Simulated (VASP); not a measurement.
Runs of VASP 6.6.1 on Fe. The structure is that of space group Fd-3m (No. 227), or close to it. The cells are those of the table. 

```tsv
cell	k mesh	gap on the mesh (eV)	pressure (GPa)
a = 3.534 Å, angles 60.0°, 2 atoms	13 × 13 × 13	none	-15.6
a = 3.261 Å, angles 60.0°, 2 atoms	13 × 13 × 13	none	(b)
a = 3.403 Å, angles 60.0°, 2 atoms	18 × 18 × 18	none	-1.0
a = 3.491 Å, angles 60.0°, 2 atoms	13 × 13 × 13	none	-11.7
a = 3.309 Å, angles 60.0°, 2 atoms	13 × 13 × 13	none	(a)
```

Alike in all rows: task single point; level r2SCAN; potentials or basis VASP PAW PBE potentials, release 64 (Fe); no spin polarisation; cutoff (eV) 520; smearing fermi-dirac 0.1 eV.

Task: Fill in the values left out.

Result: (a) 15.5; (b) 26.8.

Caveats: the PAW data sets were made with another functional, which shifts forces and pressure a little; the run has no spin polarisation.

A gap of «none» marks levels without a gap at the run's occupations.

Run times: 5 timed runs behind this (r2SCAN single point; inputs of 2 atoms) took 62 s to 3.3 min of wall time each (median 1.7 min), on one MPI rank of Intel Xeon 6975P-C (Granite Rapids). Launch command: `mpirun -np 1 vasp_std > vasp.out`. The hosts were shared with other jobs, which can slow a run.
